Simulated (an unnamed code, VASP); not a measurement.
**Two plane-wave programs on InGaAsP**

```
In P Ga As
1.0
     4.15138    0.00000    0.00000
     0.00000    6.80226    0.00000
     0.00000    0.00000   14.00439
In P Ga As
4 4 4 4
Direct
  0.50000 0.99068 0.00071
  0.00000 0.48813 0.08223
  0.00000 0.98813 0.25978
  0.50000 0.49068 0.34131
  0.50000 0.61332 0.99555
  0.00000 0.11271 0.08814
  0.00000 0.61271 0.25387
  0.50000 0.11332 0.34646
  0.50000 0.00615 0.50688
  0.00000 0.50755 0.59315
  0.00000 0.00755 0.74887
  0.50000 0.50615 0.83513
  0.50000 0.63721 0.51591
  0.00000 0.13626 0.58431
  0.00000 0.63626 0.75770
  0.50000 0.13721 0.82611
```

Alike in both runs: functional PBEsol; k mesh 6 × 4 × 2; occupations gaussian, width 0.03 eV; no spin polarisation.

The unnamed code relaxed the structure, and its values are those at the end. VASP's run is a single point on that final structure, the one shown.

```csv
,VASP,unnamed code
version,VASP 6.6.1,unnamed code
potentials or method,"VASP PAW PBE potentials, release 64 (In_d, P, Ga_d, As), cutoff 400 eV","scalar-relativistic, plane waves, PAW"
valence electrons in the cell,144,184
```

|  | VASP | unnamed code | unnamed code less VASP |
| --- | --- | --- | --- |
| gap on the k mesh at the Fermi level (eV) | 0.22 | 0.22 | -0.003 |
| least direct gap on the mesh (eV) | 0.22 | 0.22 | -0.003 |
| rms of the force components (eV/Å) | 0.004 | 0.002 | -0.0026 |

VASP's potentials were made for PBE, not for PBEsol, and the unnamed code warns of the same on its side. VASP's potentials hold 144 valence electrons a cell and the unnamed code's 184, so a difference there can come from the potentials and not from the codes.

Time and hardware:

- unnamed code: 168 s of wall time on 6 threads of an Intel Xeon at 2.5 GHz (Skylake/Cascade Lake), started by `dft run input.yaml --threads 6 --pin off --max-ram 17408MiB --backend cpu --events-out ev --progress --plain --runs-dir out`.

Each run was timed once on a shared host, so it is rough. The unnamed code's time covers its whole relaxation, of 5 steps. The unnamed code was a development build. These times show the scale of the cost.
